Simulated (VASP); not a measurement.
Runs of VASP 6.6.1 on Zr. The structure is that of space group Fd-3m (No. 227), or close to it. The cells are those of the table. This isn't the form of Zr at room conditions, which is hcp.

```tsv
spin	cell	k mesh	cutoff (eV)	smearing	gap on the mesh (eV)	pressure (GPa)	moment (μB)
collinear	a = 4.580 Å, angles 60.0°, 2 atoms	9 × 9 × 9	520	fermi-dirac 0.05 eV	none	2.4	(b)
collinear	a = 4.709 Å, angles 60.0°, 2 atoms	9 × 9 × 9	520	fermi-dirac 0.05 eV	none	(a)	4.52
collinear	a = 4.645 Å, angles 60.0°, 2 atoms	9 × 9 × 9	520	fermi-dirac 0.05 eV	none	1.1	4.36
collinear	a = 4.513 Å, angles 60.0°, 2 atoms	9 × 9 × 9	520	fermi-dirac 0.05 eV	none	3.3	(c)
off	a = 4.378 Å, angles 60.0°, 2 atoms	5 × 5 × 5	550	fermi-dirac 0.1 eV	none	-0.2	-
```

Alike in all rows: task single point; level r2SCAN; potentials or basis VASP PAW PBE potentials, release 64 (Zr_sv).

Question: Estimate the missing entries.

Answer: (a) 0.1; (b) 4.25; (c) 3.97.

Caveats: the PAW data sets were made with another functional, which shifts forces and pressure a little; the cell stands under pressure (at least some runs).

A k mesh can miss the band edges, and the runs leave out spin-orbit coupling on Zr.

A gap of «none» marks levels without a gap at the run's occupations.

Timing: 5 timed runs behind this (r2SCAN single point; inputs of 2 atoms) took 91 s to 9.3 min of wall time each (median 7.5 min), on one MPI rank of Intel Xeon 8481C or Intel Xeon Platinum 8488C (Sapphire Rapids). Launch command: `mpirun -np 1 vasp_std > vasp.out`. The hosts were shared with other jobs, which can slow a run.
